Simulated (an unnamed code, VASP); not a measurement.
BN in VASP and in the unnamed code

```
CELL_PARAMETERS angstrom
1.81208 -1.81208 0.00000
1.81208 0.00000 -1.81208
9.26175 6.44295 6.04027
ATOMIC_POSITIONS crystal
B 0.82409 0.73613 0.39580
B 0.23150 0.18058 0.22913
B 0.41668 0.29169 0.56247
B 0.60187 0.40280 0.89580
B 0.00927 0.84724 0.72913
B 0.63890 0.62502 0.06247
N 0.47224 0.37502 0.43747
N 0.87964 0.81947 0.27080
N 0.06483 0.93058 0.60413
N 0.25001 0.04169 0.93747
N 0.65742 0.48613 0.77080
N 0.28705 0.26391 0.10413
```

Alike in both runs: task single point; functional PBE; k mesh 10 × 10 × 2; occupations gaussian, width 0.05 eV; no spin polarisation.

|  | VASP | unnamed code |
| --- | --- | --- |
| version | VASP 6.6.1 | unnamed code |
| potentials or method | VASP PAW PBE potentials, release 64 (B, N) | scalar-relativistic, plane waves, PAW |
| plane-wave cutoff (eV) | 600 | 520 |
| valence electrons in the cell | 48 | 48 |

|  | VASP | unnamed code | unnamed code less VASP |
| --- | --- | --- | --- |
| gap on the k mesh at the Fermi level (eV) | 2.52 | 2.52 | +0.001 |
| least direct gap on the mesh (eV) | 3.65 | 3.65 | +0.004 |
| pressure (GPa) | 0.2 | 0.1 | -0.11 |
| traceless stress, the component that is largest in VASP (GPa) | 9.12 | 9.14 | +0.018 |
| rms of the force components (eV/Å) | 0.634 | 0.636 | +0.0013 |

Atom by atom the forces differ by 0.003 eV/Å (rms over components).

How long it took:

- unnamed code: 30 s of wall time on 2 threads of an Arm Neoverse N1, started by `dft run input.yaml --threads 2 --pin off --max-ram 4096MiB --backend cpu --events-out ev --progress --plain --runs-dir out`.

Each run was timed once on a host shared with other jobs, which can slow it. A run may also have computed things that aren't shown. The unnamed code was a development build. These times show the scale of the cost.
